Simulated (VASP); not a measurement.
# TiO2 (Fm-3m) in VASP: single point with r2SCAN

Aim: the single point of TiO2 with r2SCAN.

Program: VASP 6.6.1. These are calculated values, not measurements. Logs are shortened: lines on timing, memory, paths and dates and some standing lists are left out, and cuts for length are marked.

## 1. The cell of the first run

It takes space group Fm-3m (No. 225, cubic). The conventional cell has a = 4.794 Å, b = 4.794 Å, c = 4.794 Å, α = 90.00°, β = 90.00°, γ = 90.00°. Ti (site symmetry m-3m) has 8 O at 2.08 Å within 2.7 Å. Within 2.7 Å of O (site symmetry -43m) lie 4 Ti at 2.08 Å and 6 O at 2.40 Å.

## 2. Single point, r2SCAN

Contents of POSCAR:

```
TiO2
1.0
    0.0000000000      2.3968295068      2.3968295068
    2.3968295068      0.0000000000      2.3968295068
    2.3968295068      2.3968295068      0.0000000000
Ti O
1 2
Direct
    0.0000000000      0.0000000000      0.0000000000
    0.7500000000      0.7500000000      0.7500000000
    0.2500000000      0.2500000000      0.2500000000
```

Contents of INCAR.step1:

```
PREC = Accurate
ENCUT = 1480
ISMEAR = 0
SIGMA = 0.01
LREAL = F
LASPH = T
NELM = 120
NBANDS = 19
GGA = PE
ALGO = Normal
EDIFF = 1E-5
LWAVE = T
LCHARG = F
GGA_COMPAT = F
```

Contents of INCAR.step2:

```
PREC = Accurate
ENCUT = 1480
EDIFF = 1E-6
ISMEAR = 0
SIGMA = 0.01
LREAL = F
LASPH = T
NELM = 120
ALGO = Normal
ISIF = 2
LWAVE = F
LCHARG = F
METAGGA = R2SCAN
LMIXTAU = T
NBANDS = 19
ISTART = 1
GGA_COMPAT = F
```

Contents of KPOINTS:

```
regular mesh
0
Gamma
  10 10 10
```

Potentials or basis: VASP PAW PBE potentials, release 64 (Ti_sv, O_h).

The run is started by

```sh
$ cat potpaw_PBE.64/Ti_sv/POTCAR potpaw_PBE.64/O_h/POTCAR > POTCAR
$ cp INCAR.step1 INCAR
$ mpirun -np 1 vasp_std > vasp.out
$ cp INCAR.step2 INCAR
$ mpirun -np 1 vasp_std > vasp.out
```

OUTCAR:

```text
PREC = Accurate
   ENCUT = 1480
   EDIFF = 1E-6
   ISMEAR = 0
   LREAL = F
   LASPH = T
   NELM = 120
   ISIF = 2
   METAGGA = R2SCAN
   ISTART = 1

 ion  position               nearest neighbor table
   1  0.000  0.000  0.000-   2 2.08   3 2.08   2 2.08   2 2.08   2 2.08   3 2.08   3 2.08   3 2.08

   2  0.750  0.750  0.750-   1 2.08   1 2.08   1 2.08   1 2.08
   3  0.250  0.250  0.250-   1 2.08   1 2.08   1 2.08   1 2.08

  LATTYP: Found a face centered cubic cell.
 ALAT       =     4.7936590136

  Lattice vectors:

 A1 = (   0.0000000000,   2.3968295068,   2.3968295068)
 A2 = (   2.3968295068,   0.0000000000,   2.3968295068)
 A3 = (   2.3968295068,   2.3968295068,   0.0000000000)

Analysis of symmetry for initial positions (statically):
=====================================================================
 Subroutine PRICEL returns:
 Original cell was already a primitive cell.

 Routine SETGRP: Setting up the symmetry group for a
 face centered cubic supercell.

 Subroutine GETGRP returns: Found 48 space group operations
 (whereof 48 operations were pure point group operations)
 out of a pool of 48 trial point group operations.

The static configuration has the point symmetry O_h .

Analysis of symmetry for dynamics (positions and initial velocities):
=====================================================================
 Subroutine PRICEL returns:
 Original cell was already a primitive cell.

 Routine SETGRP: Setting up the symmetry group for a
 face centered cubic supercell.

 Subroutine GETGRP returns: Found 48 space group operations
 (whereof 48 operations were pure point group operations)
 out of a pool of 48 trial point group operations.

The dynamic configuration has the point symmetry O_h .

 Subroutine INISYM returns: Found 48 space group operations
 (whereof 48 operations are pure point group operations),
 and found     1 'primitive' translations

----------------------------------------------------------------------------------------

                                     Primitive cell

  volume of cell :      27.5386

  direct lattice vectors                    reciprocal lattice vectors
     0.000000000  2.396829507  2.396829507    -0.208608914  0.208608914  0.208608914
     2.396829507  0.000000000  2.396829507     0.208608914 -0.208608914  0.208608914
[... 80 lines left out ...]
   ICHARG =      0    charge: 1-file 2-atom 10-const
   ISPIN  =      1    spin polarized calculation?
   LNONCOLLINEAR =      F non collinear calculations
   LSORBIT =      F    spin-orbit coupling
   LASPH  =      T    aspherical Exc in radial PAW
   ENCUT  = 1480.0 eV 108.78 Ry   10.43 a.u.  10.63 10.63 10.63*2*pi/ulx,y,z
   NELM   =    120;   NELMIN=  2; NELMDL=  0     # of ELM steps
   EDIFF  = 0.1E-05   stopping-criterion for ELM
   LREAL  =      F    real-space projection
   EDIFFG = 0.1E-04   stopping-criterion for IOM
   NSW    =      0    number of steps for IOM
   IBRION =     -1    ionic relax: 0-MD 1-quasi-New 2-CG
   NFREE  =      0    steps in history (QN), initial steepest desc. (CG)
   ISIF   =      2    stress and relaxation
   ISYM   =      2    0-nonsym 1-usesym 2-fastsym
   POTIM  = 0.5000    time-step for ionic-motion
   TEBEG  =    0.0;   TEEND  =   0.0 temperature during run
   PSTRESS=    0.0 pullay stress
   NELECT =      24.0000    total number of electrons
   NUPDOWN=      -1.0000    fix difference up-down
   EMIN   =  10.00;   EMAX   =-10.00  energy-range for DOS
   EFERMI =   0.00;   METHOD = LEGACY
   ISMEAR =     0;   SIGMA  =   0.01  broadening in eV -4-tet -1-fermi 0-gaus
   EFERMI_NEDOS =   21; number of points for ismear=-14 and -15
   IALGO  =     38    algorithm
   IMIX   =      4    mixing-type and parameters
     AMIX     =   0.40;   BMIX     =  1.00
     AMIX_MAG =   1.60;   BMIX_MAG =  1.00
  volume/ion in A,a.u.               =       9.18        61.95
  Fermi-wavevector in a.u.,A,eV,Ry     =   1.563741  2.955042 33.270127  2.445285
  Thomas-Fermi vector in A             =   2.666467
   LORBIT       =      0    0 simple, 1 ext, 2 COOP (PROOUT), +10 PAW based schemes
   METAGGA = R2SCAN    functional components
   LHFCALC =     F    Hartree Fock is set to
   AEXX    =    0.0000 exact exchange contribution
   IVDW    =     0    specifies the selected vdW correction
   LEPSILON=     F    determine dielectric tensor
   LRPA    =     F    only Hartree local field effects (RPA)
 non-spin polarized calculation
 Gauss-broadening in eV      SIGMA  =   0.01
  energy-cutoff  :     1480.00
  volume of cell :       27.54
 maximum number of plane-waves:      3587
 NGX is ok and might be reduce to    48

 number of electron      24.0000000 magnetization

 Free energy of the ion-electron system (eV)
  ---------------------------------------------------
  ext. energy  EPLUGINS =         0.00000000
  ---------------------------------------------------
  free energy    TOTEN  =       -34.13276414 eV

  energy without entropy =      -34.13276414  energy(sigma->0) =      -34.13276414

 E-fermi :   7.9266     XC(G=0): -13.0639

 val. band max:        7.6748109370   @ k =   0.5000   0.5000   0.0000
 cond. band min:       9.2246447709   @ k =   0.0000   0.0000   0.0000
 fundamental gap:      1.5498338339
 Fermi energy:         7.9265877569

 k-point     1 :       0.0000    0.0000    0.0000
  band No.  band energies     occupation
      1     -52.3265      2.00000
      2     -27.3611      2.00000
      3     -27.3611      2.00000
      4     -27.3611      2.00000
      5     -13.0794      2.00000
      6      -9.2676      2.00000
[... 505 lines left out ...]
      6     -10.5913      2.00000
[... 11 lines left out ...]
     18      18.8359      0.00000
     19      22.7987      0.00000

 [... further k-points ...]
[... 5 lines left out ...]
  --------------------------------------------------------------------------------------
  -------------------------------------------------------------------------------------
  Total        0.2366290      0.2366290      0.2366290      0.0000000      0.0000000     -0.0000000
  in kB       13.7669311     13.7669311     13.7669311      0.0000000      0.0000000     -0.0000000
  external PRESSURE =      13.7669311 kB  Pullay stress =       0.0000000 kB

 VOLUME and BASIS-vectors are now :
 -----------------------------------------------------------------------------
  energy-cutoff  :     1480.00
  volume of cell :       27.54
      direct lattice vectors                 reciprocal lattice vectors
     0.000000000  2.396829507  2.396829507    -0.208608914  0.208608914  0.208608914
     2.396829507  0.000000000  2.396829507     0.208608914 -0.208608914  0.208608914
     2.396829507  2.396829507  0.000000000     0.208608914  0.208608914 -0.208608914

 POSITION                                       TOTAL-FORCE (eV/Angst)
 -----------------------------------------------------------------------------------
      0.00000      0.00000      0.00000         0.000000     -0.000000      0.000000
      3.59524      3.59524      3.59524         0.000000      0.000000      0.000000
      1.19841      1.19841      1.19841        -0.000000     -0.000000     -0.000000
 -----------------------------------------------------------------------------------
    total drift:                               -0.000000     -0.000000      0.000000

  FREE ENERGIE OF THE ION-ELECTRON SYSTEM (eV)
  ---------------------------------------------------
  free  energy   TOTEN  =       -34.1327641364 eV

  energy  without entropy=      -34.1327641364  energy(sigma->0) =      -34.13276414
```

OUTCAR.step1:

```text
PREC = Accurate
   ENCUT = 1480
   ISMEAR = 0
   LREAL = F
[... 755 lines left out ...]
      0.00000      0.00000      0.00000        -0.000000      0.000000     -0.000000
      3.59524      3.59524      3.59524         0.000000      0.000000      0.000000
      1.19841      1.19841      1.19841        -0.000000     -0.000000      0.000000
 -----------------------------------------------------------------------------------
    total drift:                               -0.000000     -0.000000      0.000000

  FREE ENERGIE OF THE ION-ELECTRON SYSTEM (eV)
  ---------------------------------------------------
  free  energy   TOTEN  =       -26.0371546166 eV

  energy  without entropy=      -26.0371546166  energy(sigma->0) =      -26.03715462
```

OSZICAR.step1:

```text
N       E                     dE             d eps       ncg     rms          rms(c)
DAV:   1     0.390474716802E+03    0.39047E+03   -0.24401E+04  1786   0.323E+03
DAV:   2     0.264451548023E+02   -0.36403E+03   -0.34611E+03  1910   0.622E+02
DAV:   3    -0.323144076939E+02   -0.58760E+02   -0.55163E+02  2277   0.197E+02
DAV:   4    -0.355651362032E+02   -0.32507E+01   -0.32386E+01  2370   0.451E+01
DAV:   5    -0.356365307615E+02   -0.71395E-01   -0.71308E-01  2179   0.665E+00    0.213E+01
DAV:   6    -0.265829817205E+02    0.90535E+01   -0.41598E+01  2257   0.761E+01    0.948E+00
DAV:   7    -0.262559255443E+02    0.32706E+00   -0.10220E+01  2236   0.280E+01    0.600E+00
DAV:   8    -0.261749461114E+02    0.80979E-01   -0.37544E-01  2029   0.556E+00    0.464E+00
DAV:   9    -0.263239695851E+02   -0.14902E+00   -0.32800E+00  2114   0.158E+01    0.487E+00
DAV:  10    -0.260410940269E+02    0.28288E+00   -0.12713E+00  2466   0.936E+00    0.770E-01
DAV:  11    -0.260398672660E+02    0.12268E-02   -0.56245E-02  2052   0.218E+00    0.533E-01
DAV:  12    -0.260378508882E+02    0.20164E-02   -0.28631E-03  2110   0.526E-01    0.339E-01
DAV:  13    -0.260375613637E+02    0.28952E-03   -0.96448E-04  2103   0.340E-01    0.221E-01
DAV:  14    -0.260372262511E+02    0.33511E-03   -0.95823E-04  2011   0.246E-01    0.726E-02
DAV:  15    -0.260371719596E+02    0.54291E-04   -0.34098E-04  2091   0.123E-01    0.465E-02
DAV:  16    -0.260371565062E+02    0.15453E-04   -0.36001E-05  1975   0.679E-02    0.163E-02
DAV:  17    -0.260371546166E+02    0.18896E-05   -0.56911E-06  1082   0.273E-02
   1 F= -.26037155E+02 E0= -.26037155E+02  d E =-.948613E-15
```

It took 6.8 min on 1 thread of Intel Xeon Platinum 8488C (Sapphire Rapids), shared host; peak memory 0.44 GiB.

What came out:

```
Free energy            : -34.1328 eV
Pressure               : 1.4 GPa
Band gap on the k mesh : 1.55 eV (least direct gap 2.25 eV)
```

Levels at points of the mesh, in eV from the valence-band top:
| k point | band 9 | band 10 | band 11 | band 12 | band 13 | band 14 | band 15 | band 16 |
| --- | --- | --- | --- | --- | --- | --- | --- | --- |
| (0.00, 0.00, 0.00) | -6.18 | -0.91 | -0.91 | -0.91 | 1.55 | 1.55 | 5.72 | 5.72 |
| (0.50, 0.00, 0.00) | -3.48 | -3.34 | -2.62 | -2.62 | 1.86 | 1.86 | 3.16 | 5.32 |
| (0.50, 0.50, 0.00) | -4.76 | -2.15 | -2.15 | 0.00 | 2.25 | 2.26 | 3.19 | 4.48 |

Caveat: the PAW data sets were made with another functional, which shifts forces and pressure a little. A k mesh can miss the band edges.
